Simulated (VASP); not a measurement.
# K (a cell with a defect) in VASP: further runs

Runs on K (a cell with a defect). Level: PBE. Tasks: single point.

Program: VASP 6.6.1. These are calculated values, not measurements. Logs are shortened: lines on timing, memory, paths and dates and some standing lists are left out, and cuts for length are marked.

### Step 1. The cell of the first run

The cell holds a defect, 17 atoms: a = 10.460 Å, b = 10.460 Å, c = 10.460 Å, α = 90.00°, β = 90.00°, γ = 90.00°.

### Step 2. Single point, PBE

The input, INCAR:

```
PREC = Accurate
ENCUT = 520
EDIFF = 1E-6
ISMEAR = -1
SIGMA = 0.05
LREAL = Auto
LASPH = T
NELM = 60
ALGO = Normal
ISIF = 2
LWAVE = F
LCHARG = F
GGA = PE
NBANDS = 90
```

The input, KPOINTS:

```
Automatic mesh
0
Gamma
  1 1 1
```

The input, POSCAR:

```
K
1.0
   10.4600000000      0.0000000000      0.0000000000
    0.0000000000     10.4600000000      0.0000000000
    0.0000000000      0.0000000000     10.4600000000
K
17
Direct
   -0.0099253001     -0.0024580906      0.0038392481
    0.4902160743      0.0246111076     -0.0031921451
   -0.0072873722      0.5086787429      0.0038851610
    0.0392876870      0.0417913636      0.5033979395
    0.2626052674      0.2437987250      0.2297359365
    0.4862051138      0.4827693478     -0.0028101560
    0.5034715612      0.0046322028      0.5011607024
    0.7566522583      0.2582924780      0.2568064902
    0.0714002338      0.4375266247      0.5041564515
    0.2492566246      0.7525629882      0.2471493429
    0.2606920331      0.2434513349      0.7737031205
    0.4986280579      0.4981748053      0.5012044279
    0.6863527587      0.7585979509      0.1949738409
    0.7579216524      0.2582918239      0.7460266613
    0.2468585617      0.7524934183      0.7540005319
    0.7011938444      0.7578128038      0.7956150671
    0.8764699438      0.7218059729      0.4868716794
```

Potentials or basis: VASP PAW PBE potentials, release 64 (K_sv).

Started as:

```console
cat potpaw_PBE.64/K_sv/POTCAR > POTCAR
mpirun -np 1 vasp_gam > vasp.out
```

OUTCAR:

```text
PREC = Accurate
   ENCUT = 520
   EDIFF = 1E-6
   ISMEAR = -1
   LREAL = Auto
   LASPH = T
   NELM = 60
   ISIF = 2
   GGA = PE

 ion  position               nearest neighbor table
   1  0.990  0.998  0.004-
   2  0.490  0.025  0.997-
   3  0.993  0.509  0.004-
   4  0.039  0.042  0.503-  17 3.76
   5  0.263  0.244  0.230-
   6  0.486  0.483  0.997-
   7  0.503  0.005  0.501-
   8  0.757  0.258  0.257-
   9  0.071  0.438  0.504-  17 3.61
  10  0.249  0.753  0.247-
  11  0.261  0.243  0.774-
  12  0.499  0.498  0.501-
  13  0.686  0.759  0.195-  17 3.66
  14  0.758  0.258  0.746-
  15  0.247  0.752  0.754-
  16  0.701  0.758  0.796-  17 3.73
  17  0.876  0.722  0.487-   9 3.61  13 3.66  16 3.73   4 3.76

  LATTYP: Found a simple cubic cell.
 ALAT       =    10.4600000000

  Lattice vectors:

 A1 = (  10.4600000000,   0.0000000000,   0.0000000000)
 A2 = (   0.0000000000,  10.4600000000,   0.0000000000)
 A3 = (   0.0000000000,   0.0000000000,  10.4600000000)

Analysis of symmetry for initial positions (statically):
=====================================================================
 Subroutine PRICEL returns:
 Original cell was already a primitive cell.

 Routine SETGRP: Setting up the symmetry group for a
 simple cubic supercell.

 Subroutine GETGRP returns: Found  1 space group operations
 (whereof  1 operations were pure point group operations)
 out of a pool of 48 trial point group operations.

The static configuration has the point symmetry C_1 .

Analysis of symmetry for dynamics (positions and initial velocities):
=====================================================================
 Subroutine PRICEL returns:
 Original cell was already a primitive cell.

 Routine SETGRP: Setting up the symmetry group for a
 simple cubic supercell.

 Subroutine GETGRP returns: Found  1 space group operations
 (whereof  1 operations were pure point group operations)
 out of a pool of 48 trial point group operations.

The dynamic configuration has the point symmetry C_1 .

 Subroutine INISYM returns: Found  1 space group operations
 (whereof  1 operations are pure point group operations),
 and found     1 'primitive' translations

----------------------------------------------------------------------------------------

                                     Primitive cell

  volume of cell :    1144.4453

  direct lattice vectors                    reciprocal lattice vectors
    10.460000000  0.000000000  0.000000000     0.095602294  0.000000000  0.000000000
     0.000000000 10.460000000  0.000000000     0.000000000  0.095602294  0.000000000
     0.000000000  0.000000000 10.460000000     0.000000000  0.000000000  0.095602294

  length of vectors
    10.460000000 10.460000000 10.460000000     0.095602294  0.095602294  0.095602294

  position of ions in fractional coordinates (direct lattice)
     0.990074700  0.997541909  0.003839248
     0.490216074  0.024611108  0.996807855
     0.992712628  0.508678743  0.003885161
     0.039287687  0.041791364  0.503397939
     0.262605267  0.243798725  0.229735936
     0.486205114  0.482769348  0.997189844
     0.503471561  0.004632203  0.501160702
     0.756652258  0.258292478  0.256806490
     0.071400234  0.437526625  0.504156452
     0.249256625  0.752562988  0.247149343
     0.260692033  0.243451335  0.773703121
     0.498628058  0.498174805  0.501204428
     0.686352759  0.758597951  0.194973841
     0.757921652  0.258291824  0.746026661
     0.246858562  0.752493418  0.754000532
     0.701193844  0.757812804  0.795615067
     0.876469944  0.721805973  0.486871679

  ion indices of the primitive-cell ions
   primitive index   ion index
                 1           1
                 2           2
                 3           3
                 4           4
                 5           5
                 6           6
                 7           7
                 8           8
                 9           9
                10          10
                11          11
                12          12
                13          13
                14          14
                15          15
                16          16
                17          17

----------------------------------------------------------------------------------------

 KPOINTS: Automatic mesh

Automatic generation of k-mesh.
 Grid dimensions read from file:
 generate k-points for:    1    1    1

 Generating k-lattice:

  Cartesian coordinates                     Fractional coordinates (reciprocal lattice)
     0.095602294  0.000000000  0.000000000     1.000000000  0.000000000  0.000000000
     0.000000000  0.095602294  0.000000000     0.000000000  1.000000000  0.000000000
     0.000000000  0.000000000  0.095602294     0.000000000  0.000000000  1.000000000

  Length of vectors
     0.095602294  0.095602294  0.095602294

  Shift w.r.t. Gamma in fractional coordinates (k-lattice)
     0.000000000  0.000000000  0.000000000

 Subroutine IBZKPT returns following result:
 ===========================================

 Found      1 irreducible k-points:

 Following reciprocal coordinates:
            Coordinates               Weight
  0.000000  0.000000  0.000000      1.000000
   k-points           NKPTS =      1   k-points in BZ     NKDIM =      1   number of bands    NBANDS=     90
   number of dos      NEDOS =    301   number of ions     NIONS =     17
   total plane-waves  NPLWV = 512000
   dimension x,y,z NGX =    80 NGY =   80 NGZ =   80
   dimension x,y,z NGXF=   160 NGYF=  160 NGZF=  160
   ions per type =              17
   NGX,Y,Z   is equivalent  to a cutoff of  12.71, 12.71, 12.71 a.u.
   NGXF,Y,Z  is equivalent  to a cutoff of  25.43, 25.43, 25.43 a.u.
 SYSTEM =  unknown system
   PREC   = accura    normal or accurate (medium, high low for compatibility)
   ISTART =      0    job   : 0-new  1-cont  2-samecut
   ICHARG =      2    charge: 1-file 2-atom 10-const
   ISPIN  =      1    spin polarized calculation?
   LNONCOLLINEAR =      F non collinear calculations
   LSORBIT =      F    spin-orbit coupling
   LASPH  =      T    aspherical Exc in radial PAW
   ENCUT  =  520.0 eV  38.22 Ry    6.18 a.u.  19.45 19.45 19.45*2*pi/ulx,y,z
   NELM   =     60;   NELMIN=  2; NELMDL= -5     # of ELM steps
   EDIFF  = 0.1E-05   stopping-criterion for ELM
   LREAL  =      T    real-space projection
   EDIFFG = 0.1E-04   stopping-criterion for IOM
   NSW    =      0    number of steps for IOM
   IBRION =     -1    ionic relax: 0-MD 1-quasi-New 2-CG
   NFREE  =      0    steps in history (QN), initial steepest desc. (CG)
   ISIF   =      2    stress and relaxation
   ISYM   =      2    0-nonsym 1-usesym 2-fastsym
   POTIM  = 0.5000    time-step for ionic-motion
   TEBEG  =    0.0;   TEEND  =   0.0 temperature during run
   PSTRESS=    0.0 pullay stress
   NELECT =     153.0000    total number of electrons
   NUPDOWN=      -1.0000    fix difference up-down
   EMIN   =  10.00;   EMAX   =-10.00  energy-range for DOS
   EFERMI =   0.00;   METHOD = LEGACY
   ISMEAR =    -1;   SIGMA  =   0.05  broadening in eV -4-tet -1-fermi 0-gaus
   EFERMI_NEDOS =   21; number of points for ismear=-14 and -15
   IALGO  =     38    algorithm
   IMIX   =      4    mixing-type and parameters
     AMIX     =   0.40;   BMIX     =  1.00
     AMIX_MAG =   1.60;   BMIX_MAG =  1.00
  volume/ion in A,a.u.               =      67.32       454.30
  Fermi-wavevector in a.u.,A,eV,Ry     =   0.837093  1.581876  9.533934  0.700724
  Thomas-Fermi vector in A             =   1.950926
   LORBIT       =      0    0 simple, 1 ext, 2 COOP (PROOUT), +10 PAW based schemes
   GGA     = PE    functional components
   LHFCALC =     F    Hartree Fock is set to
   AEXX    =    0.0000 exact exchange contribution
   IVDW    =     0    specifies the selected vdW correction
   LEPSILON=     F    determine dielectric tensor
   LRPA    =     F    only Hartree local field effects (RPA)
 non-spin polarized calculation
  energy-cutoff  :      520.00
  volume of cell :     1144.45
 maximum number of plane-waves:     15516
 NGX is ok and might be reduce to    80
   NGX = 39   NGY = 39   NGZ = 39

 number of electron     153.0000005 magnetization

 Free energy of the ion-electron system (eV)
  ---------------------------------------------------
  ext. energy  EPLUGINS =         0.00000000
  ---------------------------------------------------
  free energy    TOTEN  =       -15.55198317 eV

  energy without entropy =      -15.22078793  energy(sigma->0) =      -15.38638555

 E-fermi :   0.4149     XC(G=0):  -5.8561

 val. band max:       -0.6327196235   @ k =   0.0000   0.0000   0.0000
 cond. band min:       0.4481336233   @ k =   0.0000   0.0000   0.0000
 fundamental gap:      1.0808532469
 Fermi energy:         0.4148662166

 k-point     1 :       0.0000    0.0000    0.0000
  band No.  band energies     occupation
      1     -32.3638      2.00000
      2     -32.0992      2.00000
      3     -32.0712      2.00000
      4     -32.0395      2.00000
      5     -32.0280      2.00000
      6     -32.0226      2.00000
      7     -32.0141      2.00000
      8     -32.0075      2.00000
      9     -32.0065      2.00000
     10     -31.9837      2.00000
     11     -31.9757      2.00000
     12     -31.9671      2.00000
     13     -31.9655      2.00000
     14     -31.9628      2.00000
     15     -31.9618      2.00000
     16     -31.9603      2.00000
     17     -31.9559      2.00000
     18     -15.9151      2.00000
     19     -15.8914      2.00000
     20     -15.8657      2.00000
     21     -15.6408      2.00000
     22     -15.5977      2.00000
     23     -15.5957      2.00000
     24     -15.5826      2.00000
     25     -15.5696      2.00000
     26     -15.5595      2.00000
     27     -15.5403      2.00000
     28     -15.5358      2.00000
     29     -15.5317      2.00000
     30     -15.5277      2.00000
     31     -15.5262      2.00000
     32     -15.5219      2.00000
     33     -15.5194      2.00000
     34     -15.5105      2.00000
     35     -15.5089      2.00000
     36     -15.5068      2.00000
     37     -15.4990      2.00000
     38     -15.4982      2.00000
     39     -15.4956      2.00000
     40     -15.4927      2.00000
     41     -15.4919      2.00000
     42     -15.4885      2.00000
     43     -15.4871      2.00000
     44     -15.4826      2.00000
     45     -15.4805      2.00000
     46     -15.4788      2.00000
     47     -15.4740      2.00000
     48     -15.4726      2.00000
     49     -15.4707      2.00000
     50     -15.4672      2.00000
     51     -15.4643      2.00000
     52     -15.4630      2.00000
     53     -15.4588      2.00000
     54     -15.4556      2.00000
     55     -15.4546      2.00000
     56     -15.4484      2.00000
     57     -15.4456      2.00000
     58     -15.4446      2.00000
     59     -15.4419      2.00000
     60     -15.4375      2.00000
     61     -15.4285      2.00000
     62     -15.4276      2.00000
     63     -15.4258      2.00000
     64     -15.4239      2.00000
     65     -15.4235      2.00000
     66     -15.4224      2.00000
     67     -15.4205      2.00000
     68     -15.4194      2.00000
     69      -2.1886      2.00000
     70      -0.7803      2.00000
     71      -0.7535      2.00000
     72      -0.6503      2.00000
     73      -0.6497      2.00000
     74      -0.6337      2.00000
     75      -0.6327      2.00000
     76       0.4481      0.67908
     77       0.4505      0.65817
     78       0.4533      0.63352
     79       0.4632      0.55116
     80       0.5187      0.22271
     81       0.5209      0.21432
     82       0.6728      0.01144
     83       0.6815      0.00961
     84       0.6964      0.00715
     85       0.7081      0.00566
     86       0.7114      0.00530
     87       0.7633      0.00188
     88       1.4261      0.00000
 [bands above 88 left out]

------------------------ aborting loop because EDIFF is reached ----------------------------------------

  FORCE on cell =-STRESS in cart. coord.  units (eV):
  Direction    XX          YY          ZZ          XY          YZ          ZX
  --------------------------------------------------------------------------------------
  -------------------------------------------------------------------------------------
  Total        3.2493446      3.9304941      3.8378672     -0.3364273     -0.0136799      0.1582947
  in kB        4.5489514      5.5025332      5.3728594     -0.4709847     -0.0191513      0.2216063
  external PRESSURE =       5.1414480 kB  Pullay stress =       0.0000000 kB

 VOLUME and BASIS-vectors are now :
 -----------------------------------------------------------------------------
  energy-cutoff  :      520.00
  volume of cell :     1144.45
      direct lattice vectors                 reciprocal lattice vectors
    10.460000000  0.000000000  0.000000000     0.095602294  0.000000000  0.000000000
     0.000000000 10.460000000  0.000000000     0.000000000  0.095602294  0.000000000
     0.000000000  0.000000000 10.460000000     0.000000000  0.000000000  0.095602294

 POSITION                                       TOTAL-FORCE (eV/Angst)
 -----------------------------------------------------------------------------------
     10.35618     10.43429      0.04016         0.002487      0.003042      0.001102
      5.12766      0.25743     10.42661         0.001030      0.004138      0.001047
     10.38377      5.32078      0.04064         0.004690     -0.008539      0.004969
      0.41095      0.43714      5.26554        -0.013156      0.006878     -0.001075
      2.74685      2.55013      2.40304        -0.003826     -0.003475     -0.000778
      5.08571      5.04977     10.43061        -0.002365      0.001568     -0.000036
      5.26631      0.04845      5.24214        -0.000624      0.005048      0.002642
      7.91458      2.70174      2.68620         0.000162      0.003543     -0.003475
      0.74685      4.57653      5.27348        -0.000755     -0.011054      0.004199
      2.60722      7.87181      2.58518        -0.005167     -0.000977      0.006147
      2.72684      2.54650      8.09293        -0.002786     -0.005109     -0.000031
      5.21565      5.21091      5.24260         0.006750      0.007732     -0.002390
      7.17925      7.93493      2.03943         0.006902      0.004944     -0.010650
      7.92786      2.70173      7.80344        -0.001457      0.000144      0.003741
      2.58214      7.87108      7.88685        -0.000256      0.004875     -0.001569
      7.33449      7.92672      8.32213         0.017427     -0.001867      0.006529
      9.16788      7.55009      5.09268        -0.009056     -0.010891     -0.010370
 -----------------------------------------------------------------------------------
    total drift:                                0.007532      0.005319     -0.002107

  FREE ENERGIE OF THE ION-ELECTRON SYSTEM (eV)
  ---------------------------------------------------
  free  energy   TOTEN  =       -15.5519831686 eV

  energy  without entropy=      -15.2207879284  energy(sigma->0) =      -15.38638555
```

Wall time 2.4 min (1 thread of Intel Xeon Platinum 8375C at 2.90GHz (Ice Lake), shared host); peak memory 0.84 GiB.

What came out:

```
Free energy   : -15.5520 eV
Pressure      : 0.5 GPa
Largest force : 0.019 eV/Å
```

Forces on the atoms (eV/Å):
```
K    0.002  0.003  0.001
K    0.001  0.004  0.001
K    0.005 -0.009  0.005
K   -0.013  0.007 -0.001
K   -0.004 -0.003 -0.001
K   -0.002  0.002  0.000
K   -0.001  0.005  0.003
K    0.000  0.004 -0.003
K   -0.001 -0.011  0.004
K   -0.005 -0.001  0.006
K   -0.003 -0.005  0.000
K    0.007  0.008 -0.002
K    0.007  0.005 -0.011
K   -0.001  0.000  0.004
K    0.000  0.005 -0.002
K    0.017 -0.002  0.007
K   -0.009 -0.011 -0.010
```

Caveat: the k points lie up to 0.60 Å⁻¹ apart.

[end of part 1 of 2]
